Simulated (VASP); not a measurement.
# Al36SiN35 (a cell with a defect) in VASP: further runs

The runs below take Al36SiN35 (a cell with a defect) through single point, with PBE.

Program: VASP 6.6.1. These are calculated values, not measurements. Logs are shortened: lines on timing, memory, paths and dates and some standing lists are left out, and cuts for length are marked.

### Step 1. The cell of the first run

The cell holds a defect, 72 atoms: a = 9.389 Å, b = 9.389 Å, c = 10.035 Å, α = 90.00°, β = 90.00°, γ = 120.00°.

### Step 2. Single point, PBE

INCAR reads:

```
PREC = Accurate
ENCUT = 520
EDIFF = 1E-7
ISMEAR = 0
SIGMA = 0.01
LREAL = Auto
LASPH = True
NELM = 100
ALGO = Normal
ISIF = 2
LWAVE = False
LCHARG = False
GGA = PE
NBANDS = 186
NELECT = 288.0
```

KPOINTS reads:

```
Automatic mesh
0
Gamma
  1 1 1
  0.25 0.25 0.25
```

POSCAR reads:

```
Al36SiN35
1.0
    9.3892708692      0.0000000883      0.0000000000
   -4.6946355111      8.1313470516      0.0000000000
    0.0000000000      0.0000000000     10.0348065900
Al N Si
36 35 1
Direct
    0.2246512602      0.1121199859      0.2498337128
    0.1129197215      0.2231666980      0.4986754741
    0.2168265638      0.1080004707      0.7526244468
    0.1091668815      0.2213828733      1.0022817341
    0.2247615910      0.4460129262      0.2498186145
    0.1104653885      0.5558869141      0.5003341256
    0.2167859405      0.4422344458      0.7526606686
    0.1101513854      0.5551023181      1.0023381566
    0.2213645323      0.7774317466      0.2502425860
    0.1104881340      0.8882396981      0.5003397934
    0.2213782561      0.7774149425      0.7512874732
    0.1101610608      0.8886257216      1.0023080674
    0.5528068083      0.1119171018      0.2497658366
    0.4286507176      0.1918498102      0.5118109287
    0.5566140902      0.1079482696      0.7526431901
    0.4419057452      0.2185577189      0.9882812924
    0.5548513123      0.4439039956      0.2131921935
    0.4284575439      0.5703234775      0.5118381414
    0.5546886399      0.4440150388      0.7330254642
    0.4419303971      0.5568774045      0.9883363250
    0.5528401975      0.7741456627      0.2497635988
    0.4429164816      0.8882471927      0.5003320352
    0.5565170477      0.7819068335      0.7526512657
    0.4437146961      0.8886619293      1.0023280881
    0.8881396626      0.1106734140      0.2529654482
    0.7757264962      0.2230437712      0.4985534186
    0.8880771664      0.1106866971      0.7492393976
    0.7774949786      0.2212965059      1.0023336809
    0.8868853068      0.4459674999      0.2497249604
    0.8067959659      0.5700597177      0.5117273104
    0.8907999685      0.4421945835      0.7526399943
    0.7801879623      0.5568517260      0.9882848420
    0.8866716915      0.7741248701      0.2497932212
    0.7756230913      0.8858445607      0.4986482987
    0.8907585981      0.7819066019      0.7526135530
    0.7774192762      0.8896304185      1.0022695055
    0.2141613994      0.1027772808      0.4401359793
    0.1108007856      0.2218845434      0.1924665529
    0.2161885146      0.1088562014      0.9402844723
    0.1104016736      0.2216859332      0.6900154296
    0.2139560526      0.4454893599      0.4401840705
    0.1107239589      0.5553204247      0.1911857780
    0.2161655386      0.4414285937      0.9403675567
    0.1108431293      0.5558728159      0.6907970261
    0.2211143953      0.7776657073      0.4415923859
    0.1105815055      0.8881937809      0.1911107537
    0.2211854737      0.7776257909      0.9413345124
    0.1108244852      0.8879334844      0.6907988374
    0.5531667143      0.1024847237      0.4401475936
    0.4397333300      0.2134635794      0.1754815348
    0.5574799628      0.1088984685      0.9403178277
    0.4381025038      0.2103376999      0.7015697162
    0.4400115923      0.5589542866      0.1756067421
    0.5544424695      0.4443020153      0.9338123945
    0.4381939630      0.5604834621      0.7014980959
    0.5533179106      0.7847961958      0.4400997108
    0.4434854482      0.8881224235      0.1911730491
    0.5573506939      0.7826157075      0.9403310318
    0.4429191956      0.8878570475      0.6907933079
    0.8879256172      0.1108321488      0.4422850830
    0.7770129874      0.2217406460      0.1925690051
    0.8878773386      0.1109051261      0.9409097488
    0.7772112581      0.2216192666      0.6898946133
    0.8962474624      0.4455850245      0.4400740259
    0.7852682476      0.5589848445      0.1754766823
    0.8899147579      0.4413601182      0.9403249794
    0.7883372689      0.5606314161      0.7015089461
    0.8959509991      0.7845352485      0.4400907933
    0.7769803160      0.8880391613      0.1924346929
    0.8899050029      0.7825563423      0.9402757269
    0.7770725325      0.8883436203      0.6899922176
    0.5543566176      0.4442166710      0.4360696850
```

Potentials or basis: VASP PAW PBE potentials, release 64 (Al, N, Si).

The run is started by

```console
$ cat potpaw_PBE.64/Al/POTCAR potpaw_PBE.64/N/POTCAR potpaw_PBE.64/Si/POTCAR > POTCAR
$ mpirun -np 1 vasp_std > vasp.out
```

OUTCAR:

```text
PREC = Accurate
   ENCUT = 520
   EDIFF = 1E-7
   ISMEAR = 0
   LREAL = Auto
   LASPH = True
   NELM = 100
   ISIF = 2
   GGA = PE
   NELECT = 288.0

 ion  position               nearest neighbor table
   1  0.225  0.112  0.250-  50 1.90  38 1.91  37 1.91  46 1.91  12 3.08  13 3.08   4 3.08   2 3.08
                            10 3.10  14 3.12   9 3.13  17 3.13   5 3.13  25 3.15  16 3.16  33 3.17
   2  0.113  0.223  0.499-  37 1.90  41 1.90  60 1.92  40 1.92  25 3.07   1 3.08   5 3.09  27 3.11
                             3 3.11   7 3.11  18 3.12  14 3.12  10 3.13   6 3.14  26 3.17  34 3.17
   3  0.217  0.108  0.753-  52 1.87  39 1.88  48 1.89  40 1.90  14 2.97  16 2.99  35 3.06  12 3.08
                             4 3.08  10 3.10  27 3.10   2 3.11  11 3.13   7 3.14  19 3.17  15 3.19
   4  0.109  0.221  0.002-  39 1.89  43 1.89  62 1.90  38 1.91   7 3.08   5 3.08   3 3.08   1 3.08
                            25 3.09  27 3.11  28 3.11  36 3.11   8 3.13  12 3.13  20 3.14  16 3.14
   5  0.225  0.446  0.250-  53 1.90  42 1.91  38 1.91  41 1.91   8 3.08  21 3.08   4 3.08   2 3.09
                             6 3.11  18 3.11   9 3.13  17 3.13   1 3.13  25 3.15  20 3.16  29 3.17
   6  0.110  0.556  0.500-  41 1.84  64 1.84  45 1.90  44 1.91  30 2.92  18 2.92   9 3.09  11 3.10
                            31 3.10   7 3.10  29 3.10   5 3.11  10 3.12  22 3.12  26 3.13   2 3.14
   7  0.217  0.442  0.753-  55 1.87  43 1.88  44 1.89  40 1.90  18 2.97  20 2.99  31 3.06   8 3.08
                             4 3.08  27 3.10   6 3.10   2 3.11  11 3.13   3 3.14  19 3.17  23 3.19
   8  0.110  0.555  0.002-  43 1.89  42 1.90  66 1.90  47 1.91   9 3.08  29 3.08  31 3.08   7 3.08
                             5 3.08  11 3.10  32 3.11  20 3.11   4 3.13  28 3.13  12 3.13  24 3.13
   9  0.221  0.777  0.250-  46 1.90  42 1.90  57 1.90  45 1.92   8 3.08  24 3.08  12 3.08   6 3.09
[... 88 lines left out ...]
  70  0.890  0.783  0.940-  35 1.88  36 1.89  12 1.90  32 1.90
  71  0.777  0.888  0.690-  35 1.90  23 1.90  27 1.90  34 1.92
  72  0.554  0.444  0.436-  18 2.19  14 2.19  30 2.19  17 2.24  19 2.98

  LATTYP: Found a hexagonal cell.
 ALAT       =     9.3892708692
 C/A-ratio  =     1.0687524867

  Lattice vectors:

 A1 = (   9.3892708692,   0.0000000883,   0.0000000000)
 A2 = (  -4.6946355111,   8.1313470516,   0.0000000000)
 A3 = (   0.0000000000,   0.0000000000,  10.0348065900)

Analysis of symmetry for initial positions (statically):
=====================================================================
 Subroutine PRICEL returns:
 Original cell was already a primitive cell.

 Routine SETGRP: Setting up the symmetry group for a
 hexagonal supercell.

 Subroutine GETGRP returns: Found  1 space group operations
 (whereof  1 operations were pure point group operations)
 out of a pool of 24 trial point group operations.

The static configuration has the point symmetry C_1 .

[... 245 lines left out ...]
   NUPDOWN=      -1.0000    fix difference up-down
   EMIN   =  10.00;   EMAX   =-10.00  energy-range for DOS
   EFERMI =   0.00;   METHOD = LEGACY
   ISMEAR =     0;   SIGMA  =   0.01  broadening in eV -4-tet -1-fermi 0-gaus
   EFERMI_NEDOS =   21; number of points for ismear=-14 and -15
   IALGO  =     38    algorithm
   IMIX   =      4    mixing-type and parameters
     AMIX     =   0.40;   BMIX     =  1.00
     AMIX_MAG =   1.60;   BMIX_MAG =  1.00
  volume/ion in A,a.u.               =      10.64        71.81
  Fermi-wavevector in a.u.,A,eV,Ry     =   1.181511  2.232733 18.993310  1.395969
  Thomas-Fermi vector in A             =   2.317783
   LORBIT       =      0    0 simple, 1 ext, 2 COOP (PROOUT), +10 PAW based schemes
   GGA     = PE    functional components
   LHFCALC =     F    Hartree Fock is set to
   AEXX    =    0.0000 exact exchange contribution
   IVDW    =     0    specifies the selected vdW correction
   LEPSILON=     F    determine dielectric tensor
   LRPA    =     F    only Hartree local field effects (RPA)
 non-spin polarized calculation
 Gauss-broadening in eV      SIGMA  =   0.01
  energy-cutoff  :      520.00
  volume of cell :      766.13
 maximum number of plane-waves:     20622
 NGX is ok and might be reduce to    70

 number of electron     287.9999974 magnetization

 Free energy of the ion-electron system (eV)
  ---------------------------------------------------
  ext. energy  EPLUGINS =         0.00000000
  ---------------------------------------------------
  free energy    TOTEN  =      -517.68138961 eV

  energy without entropy =     -517.68138961  energy(sigma->0) =     -517.68138961

 E-fermi :   8.0502     XC(G=0): -10.8932

 val. band max:        7.9731422767   @ k =  -0.2500   0.5000   0.2500
 cond. band min:      11.0402791486   @ k =  -0.2500   0.5000   0.2500
 fundamental gap:      3.0671368719
 Fermi energy:         8.0501660631

 k-point     1 :       0.2500    0.2500    0.2500
  band No.  band energies     occupation
      1      -8.7959      2.00000
      2      -8.5123      2.00000
      3      -8.4245      2.00000
      4      -8.3228      2.00000
      5      -8.0840      2.00000
      6      -7.9403      2.00000
[... 943 lines left out ...]
    155      11.9988      0.00000
    156      12.0227      0.00000
 [bands above 156 left out]

------------------------ aborting loop because EDIFF is reached ----------------------------------------

  FORCE on cell =-STRESS in cart. coord.  units (eV):
  Direction    XX          YY          ZZ          XY          YZ          ZX
  --------------------------------------------------------------------------------------
  -------------------------------------------------------------------------------------
  Total       32.8755548     31.7442524     34.5645924     -1.0089289      0.0292005     -0.0857037
  in kB       68.7512025     66.3853596     72.2834125     -2.1099287      0.0610657     -0.1792283
  external PRESSURE =      69.1399915 kB  Pullay stress =       0.0000000 kB

 VOLUME and BASIS-vectors are now :
 -----------------------------------------------------------------------------
  energy-cutoff  :      520.00
  volume of cell :      766.13
      direct lattice vectors                 reciprocal lattice vectors
     9.389270869  0.000000088  0.000000000     0.106504542  0.061490427  0.000000000
    -4.694635511  8.131347052  0.000000000    -0.000000001  0.122980853  0.000000000
     0.000000000  0.000000000 10.034806590     0.000000000  0.000000000  0.099653141

 POSITION                                       TOTAL-FORCE (eV/Angst)
 -----------------------------------------------------------------------------------
      1.58295      0.91169      2.50703         0.028140     -0.019673     -0.006425
      0.01255      1.81465      5.00411        -0.039145      0.026260     -0.003588
      1.52882      0.87819      7.55244         0.020922     -0.018901      0.005529
     -0.01431      1.80014      0.02290        -0.026072      0.012352      0.005679
      0.01648      3.62669      2.50688         0.023043     -0.014766      0.002911
     -1.57250      4.52011      5.02076        -0.019899      0.023216      0.006715
[... 64 lines left out ...]
      3.12569      7.22343      6.92394        -0.032688      0.023595     -0.002077
      3.11957      3.61208      4.37587         0.033106     -0.015339     -0.004930
 -----------------------------------------------------------------------------------
    total drift:                                0.011938     -0.000580      0.046915

  FREE ENERGIE OF THE ION-ELECTRON SYSTEM (eV)
  ---------------------------------------------------
  free  energy   TOTEN  =      -517.6813896115 eV

  energy  without entropy=     -517.6813896115  energy(sigma->0) =     -517.68138961
```

Wall time 49 min (1 thread of Intel Xeon Platinum 8259CL at 2.50GHz (Skylake/Cascade Lake), shared host); peak memory 1.1 GiB.

What came out:

```
Free energy   : -517.6814 eV
Largest force : 0.076 eV/Å
```

Forces on the atoms (eV/Å):
```
Al   0.028 -0.020 -0.006
Al  -0.039  0.026 -0.004
Al   0.021 -0.019  0.006
Al  -0.026  0.012  0.006
Al   0.023 -0.015  0.003
Al  -0.020  0.023  0.007
Al   0.030 -0.010  0.001
Al  -0.027  0.015  0.003
Al   0.031 -0.020  0.004
Al  -0.042  0.022 -0.010
Al   0.023 -0.014  0.002
Al  -0.028  0.017  0.002
Al   0.029 -0.008  0.008
Al  -0.031  0.019 -0.003
Al   0.028 -0.016 -0.002
Al  -0.026  0.016  0.002
Al   0.030 -0.015  0.008
Al  -0.024  0.013 -0.008
Al   0.030 -0.017 -0.004
Al  -0.028  0.014  0.010
Al   0.027 -0.014  0.005
Al  -0.038  0.009  0.008
Al   0.024 -0.023  0.000
Al  -0.026  0.014  0.001
Al   0.023 -0.012  0.004
Al  -0.037  0.023 -0.003
Al   0.022 -0.016 -0.001
Al  -0.025  0.017  0.002
Al   0.023 -0.017  0.007
Al  -0.031  0.015 -0.001
Al   0.026 -0.015  0.000
Al  -0.027  0.013  0.005
Al   0.031 -0.013 -0.007
Al  -0.045  0.018 -0.001
Al   0.025 -0.010  0.004
Al  -0.023  0.014  0.001
N    0.046 -0.061  0.007
N   -0.038  0.017  0.000
N    0.043 -0.022  0.002
N   -0.037  0.017 -0.002
N    0.054 -0.024 -0.009
N   -0.039  0.023 -0.008
N    0.046 -0.020 -0.009
N   -0.033  0.022 -0.001
N    0.046 -0.025  0.003
N   -0.044  0.026  0.009
N    0.035 -0.020 -0.001
N   -0.039  0.022 -0.005
N    0.055  0.004 -0.008
N   -0.035  0.033  0.003
N    0.040 -0.027 -0.001
N   -0.034  0.032 -0.010
N   -0.057  0.022 -0.011
N    0.052 -0.029 -0.001
N   -0.054  0.035  0.012
N    0.047 -0.035 -0.001
N   -0.040  0.020 -0.007
N    0.044 -0.028 -0.004
N   -0.039  0.023 -0.001
N    0.036 -0.019 -0.001
N   -0.038  0.024 -0.010
N    0.034 -0.018  0.001
N   -0.044  0.021  0.006
N    0.023 -0.048 -0.001
N   -0.045  0.020  0.005
N    0.043 -0.026 -0.001
N   -0.041  0.014 -0.008
N    0.075 -0.006  0.009
N   -0.037  0.023  0.001
N    0.041 -0.023  0.002
N   -0.033  0.024 -0.002
Si   0.033 -0.015 -0.005
```

Levels at points of the mesh, in eV from the Fermi level:
```tsv
k point	band 142	band 143	band 144	band 145	band 146	band 147
(0.25, 0.25, 0.25)	-0.35	-0.27	-0.08	2.99	3.11	3.28
```

Caveat: the cell carries a net charge on a neutralising background, which shifts energy and pressure; the cell is charged against a uniform background, so pressure and absolute levels hang on convention.

### Step 3. Single point, PBE

INCAR reads:

```
PREC     = Accurate       # precision mode
ENCUT    = 520            # plane-wave cutoff, eV
EDIFF    = 1E-7           # SCF threshold, eV
ISMEAR   = -1             # smearing method
SIGMA    = 0.01           # smearing width, eV
LREAL    = Auto         
LASPH    = T              # aspherical terms in the spheres
NELM     = 80             # most SCF steps
ALGO     = Normal         # electronic algorithm
ISIF     = 2              # what is computed and relaxed
LWAVE    = F              # write WAVECAR
LCHARG   = F              # write CHGCAR
GGA      = PE             # functional
NBANDS   = 186            # bands
NELECT   = 288.0
```

KPOINTS is that of step 2.

POSCAR, as its differences from that of step 2:

```diff
@@ -2,5 +2,5 @@
 1.0
-    9.3892708692      0.0000000883      0.0000000000
-   -4.6946355111      8.1313470516      0.0000000000
-    0.0000000000      0.0000000000     10.0348065900
+    9.3892708692      0.0000000866      0.0000000000
+   -4.6946355096      8.1313470524      0.0000000000
+    0.0000000000      0.0000000000     10.0348065929
 Al N Si
```

Potentials or basis: VASP PAW PBE potentials, release 64 (Al, N, Si).

The run is started by

```console
$ cat potpaw_PBE.64/Al/POTCAR potpaw_PBE.64/N/POTCAR potpaw_PBE.64/Si/POTCAR > POTCAR
$ mpirun -np 1 vasp_std > vasp.out
```

It took 53 min on 1 thread of Intel Xeon Platinum 8259CL at 2.50GHz (Skylake/Cascade Lake), shared host; peak memory 1.1 GiB.

It converged, with:

```yaml
Free_energy: -517.6814 eV
Largest_force: 0.076 eV/Å
```

Forces in eV/Å, atoms in the order of the input:
```
Al   0.028 -0.020 -0.006
Al  -0.039  0.026 -0.004
Al   0.021 -0.019  0.006
Al  -0.026  0.012  0.006
Al   0.023 -0.015  0.003
Al  -0.020  0.023  0.007
Al   0.030 -0.010  0.001
Al  -0.027  0.015  0.003
Al   0.031 -0.020  0.004
Al  -0.042  0.022 -0.010
Al   0.023 -0.014  0.002
Al  -0.028  0.017  0.002
Al   0.029 -0.008  0.008
Al  -0.031  0.019 -0.003
Al   0.028 -0.016 -0.002
Al  -0.026  0.016  0.002
Al   0.030 -0.015  0.008
Al  -0.024  0.013 -0.008
Al   0.030 -0.017 -0.004
Al  -0.028  0.014  0.010
Al   0.027 -0.014  0.005
Al  -0.038  0.009  0.008
Al   0.024 -0.023  0.000
Al  -0.026  0.014  0.001
Al   0.023 -0.012  0.004
Al  -0.037  0.023 -0.003
Al   0.022 -0.016 -0.001
Al  -0.025  0.017  0.002
Al   0.023 -0.017  0.007
Al  -0.031  0.015 -0.001
Al   0.026 -0.015  0.000
Al  -0.027  0.013  0.005
Al   0.031 -0.013 -0.007
Al  -0.045  0.018 -0.001
Al   0.025 -0.010  0.004
Al  -0.023  0.014  0.001
N    0.046 -0.061  0.007
N   -0.038  0.017  0.000
N    0.043 -0.022  0.002
N   -0.037  0.017 -0.002
N    0.054 -0.024 -0.009
N   -0.039  0.023 -0.008
N    0.046 -0.020 -0.009
N   -0.033  0.022 -0.001
N    0.046 -0.025  0.003
N   -0.044  0.026  0.009
N    0.035 -0.020 -0.001
N   -0.039  0.022 -0.005
N    0.055  0.004 -0.008
N   -0.035  0.033  0.003
N    0.040 -0.027 -0.001
N   -0.034  0.032 -0.010
N   -0.057  0.022 -0.011
N    0.052 -0.029 -0.001
N   -0.054  0.035  0.012
N    0.047 -0.035 -0.001
N   -0.040  0.020 -0.007
N    0.044 -0.028 -0.004
N   -0.039  0.023 -0.001
N    0.036 -0.019 -0.001
N   -0.038  0.024 -0.010
N    0.034 -0.018  0.001
N   -0.044  0.021  0.006
N    0.023 -0.048 -0.001
N   -0.045  0.020  0.005
N    0.043 -0.026 -0.001
N   -0.041  0.014 -0.008
N    0.075 -0.006  0.009
N   -0.037  0.023  0.001
N    0.041 -0.023  0.002
N   -0.033  0.024 -0.002
Si   0.033 -0.015 -0.005
```

Levels at points of the mesh, in eV from the Fermi level:
```csv
k point,band 141,band 142,band 143,band 144,band 145,band 146,band 147,band 148
"(0.25, 0.25, 0.25)",-2.54,-0.58,-0.51,-0.32,2.75,2.88,3.04,3.11
```

Caveat: the cell carries a net charge on a neutralising background, which shifts energy and pressure; the cell is charged against a uniform background, so pressure and absolute levels hang on convention.
